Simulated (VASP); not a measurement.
# LiRu: single point with LDA

Crystal: LiRu.

```
Li Ru
1.0
     0.00000    2.94252    2.94252
     2.94252    0.00000    2.94252
     2.94252    2.94252    0.00000
Li Ru
2 2
Direct
  0.75000 0.75000 0.75000
  0.50000 0.50000 0.50000
  0.25000 0.25000 0.25000
  0.00000 0.00000 0.00000
```

```json
{
 "Program": "VASP 6.6.1",
 "Task": "single point",
 "Functional": "LDA",
 "Potentials or basis": "VASP PAW LDA potentials, release 64 (Li_sv, Ru_pv)",
 "Cutoff": "520 eV",
 "k mesh": "14 × 14 × 14",
 "Occupations": "gaussian, width 0.1 eV",
 "Spin": "no spin polarisation",
 "Dipole correction": "no",
 "Further INCAR settings": "ALGO = Fast; EDIFF = 1e-06; NBANDS = 25"
}
```

The band gap on the k mesh is zero (bands 17 and 18 overlap by 1.25 eV).

Levels at points of the mesh, in eV from the Fermi level:
```csv
k point,band 13,band 14,band 15,band 16,band 17,band 18,band 19,band 20,band 21,band 22
"(0.00, 0.00, 0.00)",-3.19,-3.19,-1.45,-1.45,-1.45,0.90,0.90,6.84,6.84,6.84
"(0.50, 0.00, 0.00)",-3.15,-3.15,-1.39,-0.45,-0.45,0.37,0.37,1.05,6.25,6.25
"(0.50, 0.50, 0.00)",-2.57,-2.57,-1.43,-1.43,0.55,0.55,1.07,1.07,1.66,1.66
```

It took 2.9 min on 1 thread of Intel(R) Xeon(R) Processor (Emerald Rapids), on a shared host, peak memory 0.23 GiB.
